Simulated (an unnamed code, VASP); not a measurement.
## Two plane-wave programs on AgCl

Contents of POSCAR:

```
AgCl
1.0
    0.0000000000      2.8563445000      2.7731500000
    2.7731500000      0.0000000000      2.7731500000
    2.7731500000      2.8563445000      0.0000000000
Ag Cl
1 1
Direct
    0.5000000000      0.5000000000      0.5000000000
    0.0000000000      0.0000000000      0.0000000000
```

The input INCAR.step1:

```
PREC = Accurate
ENCUT = 520
ISMEAR = 0
SIGMA = 0.05
LREAL = False
LASPH = True
NELM = 100
NBANDS = 16
GGA = PE
ALGO = Normal
EDIFF = 1E-4
LWAVE = True
LCHARG = False
```

File INCAR.step2:

```
PREC = Accurate
ENCUT = 520
EDIFF = 1E-6
ISMEAR = 0
SIGMA = 0.05
LREAL = False
LASPH = True
NELM = 100
ALGO = Normal
ISIF = 2
LWAVE = False
LCHARG = False
METAGGA = R2SCAN
LMIXTAU = True
NBANDS = 16
ISTART = 1
```

Contents of KPOINTS:

```
Automatic mesh
0
Gamma
  8 8 8
```

Input for the unnamed code:

```yaml
crystal:
  lattice:
    - [0.0, 2.8563445, 2.77315]
    - [2.77315, 0.0, 2.77315]
    - [2.77315, 2.8563445, 0.0]
  atoms:
    - { symbol: Ag, position: [0.5, 0.5, 0.5] }
    - { symbol: Cl, position: [0.0, 0.0, 0.0] }
basis:
  ecutwfc: 500
kpoints:
  mp_grid: { grid: [8, 8, 8] }
hamiltonian:
  xc: r2scan
scf:
  occupations: { method: gaussian, width: 0.05 }
output:
  forces: true
  stress: true
  eigenvalues: true
```

Change from the starting cell: strain +0.0300 x Voigt [0, 1, 0, 0, 0, 0], atoms carried along.

Alike in both runs: task single point; functional r2SCAN; k mesh 8 × 8 × 8; occupations gaussian, width 0.05 eV; no spin polarisation.

|  | VASP | unnamed code |
| --- | --- | --- |
| version | VASP 6.6.1 | unnamed code |
| potentials or method | VASP PAW PBE potentials, release 64 (Ag, Cl) | scalar-relativistic, plane waves, PAW |
| plane-wave cutoff (eV) | 520 | 500 |
| valence electrons in the cell | 18 | 26 |

|  | VASP | unnamed code | unnamed code less VASP |
| --- | --- | --- | --- |
| gap on the k mesh at the Fermi level (eV) | 1.34 | 1.39 | +0.052 |
| least direct gap on the mesh (eV) | 3.60 | 3.64 | +0.045 |
| pressure (GPa) | -1.4 | -1.3 | +0.08 |
| traceless stress, the component that is largest in VASP (GPa) | -0.40 | -0.41 | -0.014 |

VASP's potentials were made for PBE, not for r2SCAN. With one functional, cell and mesh, what is left measures potentials, basis and numerics. VASP's potentials hold 18 valence electrons a cell and the unnamed code's 26, so a difference there can come from the potentials and not from the codes.

How long it took:

- unnamed code: 4.8 s of wall time on 1 thread of a virtual AMD Turin (Zen 5), started by `dft run input.yaml --threads 1 --pin off --max-ram 2560MiB --backend cpu --events-out ev --progress --plain --runs-dir out`.

Each run was timed once on a host shared with other jobs, which can slow it. A run may also have computed things that aren't shown. The unnamed code was a development build.
